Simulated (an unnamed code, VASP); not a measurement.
**Two plane-wave programs on Si5PdW2**

The input INCAR:

```
SYSTEM = Si5PdW2
  ALGO = Normal
  EDIFF = 1E-7
  EDIFFG = -0.08
  ENCUT = 500
  GGA = PE
  GGA_COMPAT = .False.
  IBRION = 2
  ISIF = 3
  ISMEAR = 0
  LASPH = .True.
  LCHARG = .False.
  LREAL = .False.
  LWAVE = .False.
  NELM = 120
  NELMIN = 4
  NSW = 36
  PREC = Accurate
  SIGMA = 0.2
```

File KPOINTS:

```
k-points
0
Gamma
  3 3 3
  0 0 0
```

The input POSCAR:

```
Si5PdW2
1.0
    0.0000000000      4.2644387700      4.2644387700
    4.2644387700      0.0000000000      4.2644387700
    4.2644387700      4.2644387700      0.0000000000
Si Pd W
5 1 2
Direct
    0.6115747700      0.6115747700      0.6115747700
    0.6115747700      0.6115747700      0.1652757000
    0.6115747700      0.1652757000      0.6115747700
    0.1652757000      0.6115747700      0.6115747700
    0.5000000000      0.5000000000      0.5000000000
    0.0000000000      0.0000000000      0.0000000000
    0.2500000000      0.2500000000      0.2500000000
    0.7500000000      0.7500000000      0.7500000000
```

Input for the unnamed code:

```yaml
crystal:
  lattice:
    - [0.0, 4.26443877, 4.26443877]
    - [4.26443877, 0.0, 4.26443877]
    - [4.26443877, 4.26443877, 0.0]
  atoms:
    - { symbol: Si, position: [0.61157477, 0.61157477, 0.61157477] }
    - { symbol: Si, position: [0.61157477, 0.61157477, 0.1652757] }
    - { symbol: Si, position: [0.61157477, 0.1652757, 0.61157477] }
    - { symbol: Si, position: [0.1652757, 0.61157477, 0.61157477] }
    - { symbol: Si, position: [0.5, 0.5, 0.5] }
    - { symbol: Pd, position: [0.0, 0.0, 0.0] }
    - { symbol: W, position: [0.25, 0.25, 0.25] }
    - { symbol: W, position: [0.75, 0.75, 0.75] }
basis:
  ecutwfc: 420
kpoints:
  mp_grid: { grid: [3, 3, 3] }
hamiltonian:
  xc: pbe
scf:
  occupations: { method: gaussian, width: 0.2 }
  lower_state_search: "off"
output:
  forces: true
  stress: true
  eigenvalues: true
relax:
  adjacent_minimum: "off"
  f_tol: 0.08
  max_steps: 16
  cell: { stress_tol: 0.8 }
```

Alike in both runs: task relaxation of cell and atoms; functional PBE; k mesh 3 × 3 × 3; occupations gaussian, width 0.2 eV; no spin polarisation.

```csv
,VASP,unnamed code
version,VASP 6.6.1,unnamed code
potentials or method,"VASP PAW PBE potentials, release 64 (Si, Pd, W_sv), cutoff 500 eV","scalar-relativistic, plane waves, PAW"
valence electrons in the cell,58,66
```

The unnamed code gave:

- gap on the k mesh at the Fermi level, each at its own relaxed structure (eV): none
- relaxed volume (Å³/atom): 33.93
- relaxed length of the cell vector where the two differ most in proportion (Å): 7.268

Question: Estimate VASP's values.

Answer: gap on the k mesh at the Fermi level, each at its own relaxed structure (eV): none; relaxed volume (Å³/atom): 34.40; relaxed length of the cell vector where the two differ most in proportion (Å): 7.301.

A gap of «none» marks a metal or a gap that the smearing closes. VASP's potentials hold 58 valence electrons a cell and the unnamed code's 66, so a difference there can come from the potentials and not from the codes.

The k mesh is coarse, so the values compare programs but aren't converged. Spin-orbit coupling is off throughout. Noted on VASP's run: the volume moved by over 15 %.

Time and hardware:

|  | unnamed code | VASP |
| --- | --- | --- |
| wall time | 49 s | not given |
| run on | 1 thread | 1 core |
| processor | Intel Xeon at 2.7 GHz | Intel Xeon 6975P-C (Granite Rapids) |
| launch command | `dft run input.yaml --threads 1 --pin off --max-ram 2560MiB --backend cpu --events-out ev --progress --plain --runs-dir out` | `mpirun -np 1 vasp_std > vasp.out` |

Each run was timed once on a host shared with other jobs, which can slow it. The unnamed code's time covers its whole relaxation, of 9 steps. The unnamed code was a development build. These times show the scale of the cost.
